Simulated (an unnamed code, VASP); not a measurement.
## GaAs: VASP beside the unnamed code

Contents of POSCAR:

```
GaAs
1.0
    0.0000000000      2.8268500000      2.8268500000
    2.8268500000      0.0000000000      2.8268500000
    2.8268500000      2.8268500000      0.0000000000
As Ga
1 1
Direct
    0.7500000000      0.7500000000      0.7500000000
    0.0000000000      0.0000000000      0.0000000000
```

The input INCAR.step1:

```
PREC = Accurate ; ENCUT = 460
EDIFF = 1E-5 ; ISMEAR = -1
SIGMA = 0.05 ; LREAL = F
LASPH = T ; NELM = 120
ALGO = Normal ; ISIF = 2
LWAVE = T ; LCHARG = F
GGA = PE ; NBANDS = 16
GGA_COMPAT = F ; KPAR = 8
```

File INCAR.step2:

```
PREC = Accurate ; ENCUT = 460
EDIFF = 1E-6 ; ISMEAR = -1
SIGMA = 0.05 ; LREAL = F
LASPH = T ; NELM = 120
ALGO = Normal ; ISIF = 2
LWAVE = F ; LCHARG = F
GGA = PE ; LHFCALC = T
HFSCREEN = 0.2079 ; PRECFOCK = Normal
ISTART = 1 ; NBANDS = 16
GGA_COMPAT = F ; KPAR = 8
```

The input KPOINTS:

```
regular mesh
0
Gamma
  5 5 5
```

input.yaml

```yaml
crystal:
  lattice:
    - [0.0, 2.82685, 2.82685]
    - [2.82685, 0.0, 2.82685]
    - [2.82685, 2.82685, 0.0]
  atoms:
    - { symbol: As, position: [0.75, 0.75, 0.75] }
    - { symbol: Ga, position: [0.0, 0.0, 0.0] }
hamiltonian:
  xc: hse06
  pseudopotentials: { kind: paw }
kpoints:
  mp_grid: { grid: [5, 5, 5] }
scf:
  occupations: { method: fermi_dirac, width: 0.05 }
  n_extra_bands: 6
output:
  forces: true
  stress: true
  eigenvalues: true
  dos: { projected: true, de: 0.05 }
```

Alike in both runs: functional HSE06; k mesh 5 × 5 × 5; occupations fermi-dirac, width 0.05 eV; no spin polarisation.

|  | VASP | unnamed code |
| --- | --- | --- |
| version | VASP 6.6.1 | unnamed code |
| potentials or method | VASP PAW PBE potentials, release 64 (As, Ga_d) | unnamed-code PAW |
| plane-wave cutoff (eV) | 460 | 420 |
| valence electrons in the cell | 18 | 28 |
| task | single point | projected density of states |

The unnamed code gave:

| Property | Result |
| --- | --- |
| gap on the k mesh at the Fermi level (eV) | 1.44 |
| least direct gap on the mesh (eV) | 1.44 |
| pressure (GPa) | 1.2 |

Problem. Which values does VASP return?

Solution. gap on the k mesh at the Fermi level (eV): 1.43; least direct gap on the mesh (eV): 1.43; pressure (GPa): 1.0.

VASP's potentials hold 18 valence electrons a cell and the unnamed code's 28, so a difference there can come from the potentials and not from the codes.

Noted on the unnamed code's run: odd divisions of the mesh miss points on the zone boundary, where band edges often lie, so the gap on the mesh can be too wide.

Run times:

- unnamed code: 57 s of wall time on 1 thread of an Intel Xeon at 2.3 GHz, started by `dft run input.yaml --threads 1 --pin off --max-ram 3584MiB --backend cpu --events-out ev --progress --plain --runs-dir out`.

Each run was timed once on a shared host, so it is rough. A run may also have computed things that aren't shown. The unnamed code was a development build.
